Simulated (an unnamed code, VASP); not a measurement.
**One calculation of ZnS, two programs**

```
CELL_PARAMETERS angstrom
5.40930 0.00000 0.00000
0.00000 -5.40930 0.00000
0.00000 0.00000 -5.40930
ATOMIC_POSITIONS crystal
Zn 0.00000 0.50000 0.50000
Zn 0.50000 0.00000 0.50000
Zn 0.50000 0.50000 0.00000
Zn 0.00000 0.00000 0.00000
S 0.75000 0.72536 0.75000
S 0.25000 0.25000 0.75000
S 0.25000 0.75000 0.25000
S 0.75000 0.25000 0.25000
```

Alike in both runs: task single point; functional PBE; k mesh 6 × 6 × 6; occupations gaussian, width 0.05 eV; no spin polarisation.

|  | VASP | unnamed code |
| --- | --- | --- |
| version | VASP 6.6.1 | unnamed code |
| potentials or method | VASP PAW PBE potentials, release 64 (Zn, S) | scalar-relativistic, plane waves, PAW |
| plane-wave cutoff (eV) | 520 | 420 |
| valence electrons in the cell | 72 | 72 |

```csv
,VASP,unnamed code,unnamed code less VASP
gap on the k mesh at the Fermi level (eV),2.07,2.06,-0.005
least direct gap on the mesh (eV),2.07,2.06,-0.005
pressure (GPa),1.7,1.5,-0.14
"traceless stress, the component that is largest in VASP (GPa)",0.78,0.77,-0.011
rms of the force components (eV/Å),0.285,0.283,-0.0020
```

Atom by atom the forces differ by 0.002 eV/Å (rms over components).

Cost of the runs:

- unnamed code: 31 s of wall time on 2 threads of an Arm Neoverse V2, started by `dft run input.yaml --threads 2 --pin off --max-ram 5120MiB --backend cpu --events-out ev --progress --plain --runs-dir out`.

Each run was timed once on a shared host, so it is rough. A time includes anything else that the run computed. The unnamed code was a development build. These times show the scale of the cost.
